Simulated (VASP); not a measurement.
# Al2Si3 (P-3m1) in VASP: single point with PBE

Aim: the single point of Al2Si3 with PBE.

Everything below comes from runs of VASP 6.6.1. Logs are shortened: lines on timing, memory, paths and dates and some standing lists are left out, and cuts for length are marked.

## (1) The cell of the first run

It takes space group P-3m1 (No. 164, trigonal). Conventional cell: a = 4.094 Å, b = 4.094 Å, c = 4.944 Å, α = 90.00°, β = 90.00°, γ = 120.00°. Within 3.2 Å of Al (site symmetry 3m) lie 8 Si at 2.41 to 2.64 Å and 3 Al at 2.73 Å. Within 3.2 Å of Si (site symmetry -3m) lie 6 Al at 2.46 Å and 6 Si at 3.00 Å. Within 3.2 Å of Si (site symmetry 3m) lie 5 Al at 2.41 to 2.64 Å and 6 Si at 2.67 to 3.00 Å.

## (2) Single point, PBE

INCAR reads:

```
PREC = Accurate
ENCUT = 500
EDIFF = 1E-6
ISMEAR = 0
SIGMA = 0.1
LREAL = F
LASPH = T
NELM = 120
ALGO = Normal
ISIF = 2
LWAVE = F
LCHARG = F
GGA = PE
NBANDS = 17
GGA_COMPAT = F
```

KPOINTS reads:

```
regular mesh
0
Gamma
  6 6 4
```

POSCAR reads:

```
Al2Si3
1.0
    4.0943336533      0.0000000000      0.0000000000
   -2.0471668266      3.5457969553      0.0000000000
    0.0000000000      0.0000000000      4.9435303064
Al Si
2 3
Direct
    0.3333333333      0.6666666667      0.1380000000
    0.6666666667      0.3333333333      0.8620000000
    0.0000000000      0.0000000000      0.0000000000
    0.3333333333      0.6666666667      0.6250000000
    0.6666666667      0.3333333333      0.3750000000
```

Potentials or basis: VASP PAW PBE potentials, release 64 (Al, Si).

Launch:

```bash
cat potpaw_PBE.64/Al/POTCAR potpaw_PBE.64/Si/POTCAR > POTCAR
mpirun -np 1 vasp_std > vasp.out
```

OUTCAR:

```text
PREC = Accurate
   ENCUT = 500
   EDIFF = 1E-6
   ISMEAR = 0
   LREAL = F
   LASPH = T
   NELM = 120
   ISIF = 2
   GGA = PE

 ion  position               nearest neighbor table
   1  0.333  0.667  0.138-   4 2.41   3 2.46   3 2.46   3 2.46   4 2.54   5 2.64   5 2.64   5 2.64
                             2 2.73   2 2.73   2 2.73
   2  0.667  0.333  0.862-   5 2.41   3 2.46   3 2.46   3 2.46   5 2.54   4 2.64   4 2.64   4 2.64
                             1 2.73   1 2.73   1 2.73
   3  0.000  0.000  0.000-   1 2.46   2 2.46   1 2.46   2 2.46   2 2.46   1 2.46   4 3.00   5 3.00
                             5 3.00   4 3.00   5 3.00   4 3.00
   4  0.333  0.667  0.625-   1 2.41   1 2.54   2 2.64   2 2.64   2 2.64   5 2.67   5 2.67   5 2.67
                             3 3.00   3 3.00   3 3.00
   5  0.667  0.333  0.375-   2 2.41   2 2.54   1 2.64   1 2.64   1 2.64   4 2.67   4 2.67   4 2.67
                             3 3.00   3 3.00   3 3.00

  LATTYP: Found a hexagonal cell.
 ALAT       =     4.0943336533
 C/A-ratio  =     1.2074077799

  Lattice vectors:

 A1 = (   4.0943336533,   0.0000000000,   0.0000000000)
 A2 = (  -2.0471668266,   3.5457969553,   0.0000000000)
 A3 = (   0.0000000000,   0.0000000000,   4.9435303064)

Analysis of symmetry for initial positions (statically):
=====================================================================
 Subroutine PRICEL returns:
 Original cell was already a primitive cell.

 Routine SETGRP: Setting up the symmetry group for a
 hexagonal supercell.

 Subroutine GETGRP returns: Found 12 space group operations
 (whereof 12 operations were pure point group operations)
 out of a pool of 24 trial point group operations.

The static configuration has the point symmetry D_3d.

Analysis of symmetry for dynamics (positions and initial velocities):
=====================================================================
 Subroutine PRICEL returns:
 Original cell was already a primitive cell.

 Routine SETGRP: Setting up the symmetry group for a
 hexagonal supercell.

 Subroutine GETGRP returns: Found 12 space group operations
 (whereof 12 operations were pure point group operations)
 out of a pool of 24 trial point group operations.

The dynamic configuration has the point symmetry D_3d.

 Subroutine INISYM returns: Found 12 space group operations
 (whereof 12 operations are pure point group operations),
 and found     1 'primitive' translations

----------------------------------------------------------------------------------------

                                     Primitive cell

  volume of cell :      71.7686

  direct lattice vectors                    reciprocal lattice vectors
     4.094333653  0.000000000  0.000000000     0.244239987  0.141012022  0.000000000
    -2.047166827  3.545796955  0.000000000     0.000000000  0.282024045  0.000000000
     0.000000000  0.000000000  4.943530306     0.000000000  0.000000000  0.202284590

  length of vectors
     4.094333653  4.094333653  4.943530306     0.282024045  0.282024045  0.202284590

  position of ions in fractional coordinates (direct lattice)
     0.333333333  0.666666667  0.138000000
     0.666666667  0.333333333  0.862000000
     0.000000000  0.000000000  0.000000000
     0.333333333  0.666666667  0.625000000
     0.666666667  0.333333333  0.375000000

  ion indices of the primitive-cell ions
   primitive index   ion index
                 1           1
                 2           2
                 3           3
                 4           4
                 5           5

----------------------------------------------------------------------------------------

 KPOINTS: regular mesh

Automatic generation of k-mesh.
 Grid dimensions read from file:
 generate k-points for:    6    6    4

 Generating k-lattice:

  Cartesian coordinates                     Fractional coordinates (reciprocal lattice)
     0.040706665  0.023502004  0.000000000     0.166666667  0.000000000  0.000000000
     0.000000000  0.047004007  0.000000000     0.000000000  0.166666667  0.000000000
     0.000000000  0.000000000  0.050571147     0.000000000  0.000000000  0.250000000

  Length of vectors
     0.047004007  0.047004007  0.050571147

  Shift w.r.t. Gamma in fractional coordinates (k-lattice)
     0.000000000  0.000000000  0.000000000

 Subroutine IBZKPT returns following result:
 ===========================================

 Found     24 irreducible k-points:

 Following reciprocal coordinates:
            Coordinates               Weight
  0.000000  0.000000  0.000000      1.000000
  0.166667  0.000000  0.000000      6.000000
  0.333333  0.000000  0.000000      6.000000
  0.500000  0.000000  0.000000      3.000000
  0.166667  0.166667  0.000000      6.000000
  0.333333  0.166667  0.000000     12.000000
[... 16 lines left out ...]
  0.333333  0.166667  0.500000     12.000000
  0.333333  0.333333  0.500000      2.000000
   k-points           NKPTS =     24   k-points in BZ     NKDIM =     24   number of bands    NBANDS=     17
   number of dos      NEDOS =    301   number of ions     NIONS =      5
   total plane-waves  NPLWV =  32400
   dimension x,y,z NGX =    30 NGY =   30 NGZ =   36
   dimension x,y,z NGXF=    60 NGYF=   60 NGZF=   72
   ions per type =               2   3
   NGX,Y,Z   is equivalent  to a cutoff of  12.18, 12.18, 12.11 a.u.
   NGXF,Y,Z  is equivalent  to a cutoff of  24.36, 24.36, 24.21 a.u.
 SYSTEM =  unknown system
   PREC   = accura    normal or accurate (medium, high low for compatibility)
   ISTART =      0    job   : 0-new  1-cont  2-samecut
   ICHARG =      2    charge: 1-file 2-atom 10-const
   ISPIN  =      1    spin polarized calculation?
   LNONCOLLINEAR =      F non collinear calculations
   LSORBIT =      F    spin-orbit coupling
   LASPH  =      T    aspherical Exc in radial PAW
   ENCUT  =  500.0 eV  36.75 Ry    6.06 a.u.   7.46  7.46  9.01*2*pi/ulx,y,z
   NELM   =    120;   NELMIN=  2; NELMDL= -5     # of ELM steps
   EDIFF  = 0.1E-05   stopping-criterion for ELM
   LREAL  =      F    real-space projection
   EDIFFG = 0.1E-04   stopping-criterion for IOM
   NSW    =      0    number of steps for IOM
   IBRION =     -1    ionic relax: 0-MD 1-quasi-New 2-CG
   NFREE  =      0    steps in history (QN), initial steepest desc. (CG)
   ISIF   =      2    stress and relaxation
   ISYM   =      2    0-nonsym 1-usesym 2-fastsym
   POTIM  = 0.5000    time-step for ionic-motion
   TEBEG  =    0.0;   TEEND  =   0.0 temperature during run
   PSTRESS=    0.0 pullay stress
   NELECT =      18.0000    total number of electrons
   NUPDOWN=      -1.0000    fix difference up-down
   EMIN   =  10.00;   EMAX   =-10.00  energy-range for DOS
   EFERMI =   0.00;   METHOD = LEGACY
   ISMEAR =     0;   SIGMA  =   0.10  broadening in eV -4-tet -1-fermi 0-gaus
   EFERMI_NEDOS =   21; number of points for ismear=-14 and -15
   IALGO  =     38    algorithm
   IMIX   =      4    mixing-type and parameters
     AMIX     =   0.40;   BMIX     =  1.00
     AMIX_MAG =   1.60;   BMIX_MAG =  1.00
  volume/ion in A,a.u.               =      14.35        96.86
  Fermi-wavevector in a.u.,A,eV,Ry     =   1.032415  1.950981 14.502183  1.065880
  Thomas-Fermi vector in A             =   2.166611
   LORBIT       =      0    0 simple, 1 ext, 2 COOP (PROOUT), +10 PAW based schemes
   GGA     = PE    functional components
   LHFCALC =     F    Hartree Fock is set to
   AEXX    =    0.0000 exact exchange contribution
   IVDW    =     0    specifies the selected vdW correction
   LEPSILON=     F    determine dielectric tensor
   LRPA    =     F    only Hartree local field effects (RPA)
 non-spin polarized calculation
 Gauss-broadening in eV      SIGMA  =   0.10
  energy-cutoff  :      500.00
  volume of cell :       71.77
 maximum number of plane-waves:      1849
 NGX is ok and might be reduce to    30

 number of electron      18.0000000 magnetization

 Free energy of the ion-electron system (eV)
  ---------------------------------------------------
  ext. energy  EPLUGINS =         0.00000000
  ---------------------------------------------------
  free energy    TOTEN  =       -21.18931870 eV

  energy without entropy =      -21.18336372  energy(sigma->0) =      -21.18634121

 E-fermi :   9.7714     XC(G=0): -10.8846

 val. band max:        9.7545991071   @ k =   0.1667   0.0000   0.5000
 cond. band min:       9.8475928405   @ k =   0.1667   0.0000   0.0000
 fundamental gap:      0.0929937334
 Fermi energy:         9.7714066563

 k-point     1 :       0.0000    0.0000    0.0000
  band No.  band energies     occupation
      1      -4.0446      2.00000
      2       1.3392      2.00000
      3       2.0505      2.00000
      4       6.4760      2.00000
      5       6.4760      2.00000
      6       6.8965      2.00000
[... 9 lines left out ...]
     16      13.9131      0.00000
     17      13.9134      0.00000

 k-point     2 :       0.1667    0.0000    0.0000
  band No.  band energies     occupation
      1      -3.7311      2.00000
      2       1.5353      2.00000
      3       2.2620      2.00000
      4       3.9631      2.00000
      5       5.2860      2.00000
      6       5.9961      2.00000
[... 9 lines left out ...]
     16      15.0397      0.00000
     17      15.5510      0.00000

 k-point     3 :       0.3333    0.0000    0.0000
  band No.  band energies     occupation
      1      -2.8010      2.00000
      2       0.7562      2.00000
      3       2.5035      2.00000
      4       3.4418      2.00000
      5       4.4366      2.00000
      6       4.7960      2.00000
[... 9 lines left out ...]
     16      17.4331      0.00000
     17      17.7108      0.00000

 k-point     4 :       0.5000    0.0000    0.0000
  band No.  band energies     occupation
      1      -1.4864      2.00000
      2      -1.0252      2.00000
      3       3.2317      2.00000
      4       3.8761      2.00000
      5       4.1503      2.00000
      6       4.4848      2.00000
[... 9 lines left out ...]
     16      16.3896      0.00000
     17      17.5050      0.00000

 k-point     5 :       0.1667    0.1667    0.0000
  band No.  band energies     occupation
      1      -3.1087      2.00000
      2       1.6849      2.00000
      3       1.9883      2.00000
      4       3.3482      2.00000
      5       3.4960      2.00000
      6       6.8768      2.00000
[... 9 lines left out ...]
     16      15.4446      0.00000
     17      15.4719      0.00000

 k-point     6 :       0.3333    0.1667    0.0000
  band No.  band energies     occupation
      1      -1.8922      2.00000
      2      -0.0519      2.00000
      3       1.6461      2.00000
      4       3.7786      2.00000
      5       4.2607      2.00000
      6       5.4617      2.00000
[... 9 lines left out ...]
     16      16.9277      0.00000
     17      17.5569      0.00000
[... 281 lines left out ...]
 k-point    21 :       0.5000    0.0000    0.5000
  band No.  band energies     occupation
      1      -0.4541      2.00000
      2      -0.0519      2.00000
      3       0.0477      2.00000
      4       1.5005      2.00000
      5       4.9920      2.00000
      6       5.7655      2.00000
[... 9 lines left out ...]
     16      16.6508      0.00000
     17      16.8750      0.00000

 k-point    22 :       0.1667    0.1667    0.5000
  band No.  band energies     occupation
      1      -2.0323      2.00000
      2      -1.2763      2.00000
      3       3.1918      2.00000
      4       3.7316      2.00000
      5       3.8187      2.00000
      6       5.6538      2.00000
[... 9 lines left out ...]
     16      14.9774      0.00000
     17      15.9781      0.00000

 k-point    23 :       0.3333    0.1667    0.5000
  band No.  band energies     occupation
      1      -0.8105      2.00000
      2      -0.2760      2.00000
      3       1.0856      2.00000
      4       1.9402      2.00000
      5       3.0227      2.00000
      6       4.7721      2.00000
[... 9 lines left out ...]
     16      15.3512      0.00000
     17      16.4769      0.00000

 k-point    24 :       0.3333    0.3333    0.5000
  band No.  band energies     occupation
      1       0.4562      2.00000
      2       0.4797      2.00000
      3       0.4797      2.00000
      4       1.3863      2.00000
      5       1.3863      2.00000
      6       3.8530      2.00000
[... 9 lines left out ...]
     16      14.0177      0.00000
     17      14.7524      0.00000

------------------------ aborting loop because EDIFF is reached ----------------------------------------

  FORCE on cell =-STRESS in cart. coord.  units (eV):
  Direction    XX          YY          ZZ          XY          YZ          ZX
  --------------------------------------------------------------------------------------
  -------------------------------------------------------------------------------------
  Total        7.9869348      7.9869348      8.5684992      0.0000000      0.0000000      0.0000000
  in kB      178.3020864    178.3020864    191.2850583      0.0000000      0.0000000      0.0000000
  external PRESSURE =     182.6297437 kB  Pullay stress =       0.0000000 kB

 VOLUME and BASIS-vectors are now :
 -----------------------------------------------------------------------------
  energy-cutoff  :      500.00
  volume of cell :       71.77
      direct lattice vectors                 reciprocal lattice vectors
     4.094333653  0.000000000  0.000000000     0.244239987  0.141012022  0.000000000
    -2.047166827  3.545796955  0.000000000     0.000000000  0.282024045  0.000000000
     0.000000000  0.000000000  4.943530306     0.000000000  0.000000000  0.202284590

 POSITION                                       TOTAL-FORCE (eV/Angst)
 -----------------------------------------------------------------------------------
     -0.00000      2.36386      0.68221         0.000000     -0.000000      0.383504
      2.04717      1.18193      4.26132        -0.000000      0.000000     -0.383504
      0.00000      0.00000      0.00000         0.000000      0.000000      0.000000
     -0.00000      2.36386      3.08971         0.000000     -0.000000     -0.187752
      2.04717      1.18193      1.85382        -0.000000      0.000000      0.187752
 -----------------------------------------------------------------------------------
    total drift:                                0.000000     -0.000000     -0.000000

  FREE ENERGIE OF THE ION-ELECTRON SYSTEM (eV)
  ---------------------------------------------------
  free  energy   TOTEN  =       -21.1893187049 eV

  energy  without entropy=      -21.1833637194  energy(sigma->0) =      -21.18634121
```

Wall time 20 s (1 thread of Intel Xeon 8481C, shared host); peak memory 0.18 GiB.

Results:

```yaml
Free_energy: -21.1893 eV
Pressure: 18.3 GPa
Largest_force: 0.384 eV/Å
Band_gap_on_the_k_mesh: zero (bands 9 and 10 overlap by 3.28 eV)
```

Forces in eV/Å, atoms in the order of the input:
```
Al   0.000  0.000  0.384
Al   0.000  0.000 -0.384
Si   0.000  0.000  0.000
Si   0.000  0.000 -0.188
Si   0.000  0.000  0.188
```

Caveat: the cell stands under pressure.

The gap in the log of VASP goes by the Fermi energy; the results here count the filled bands.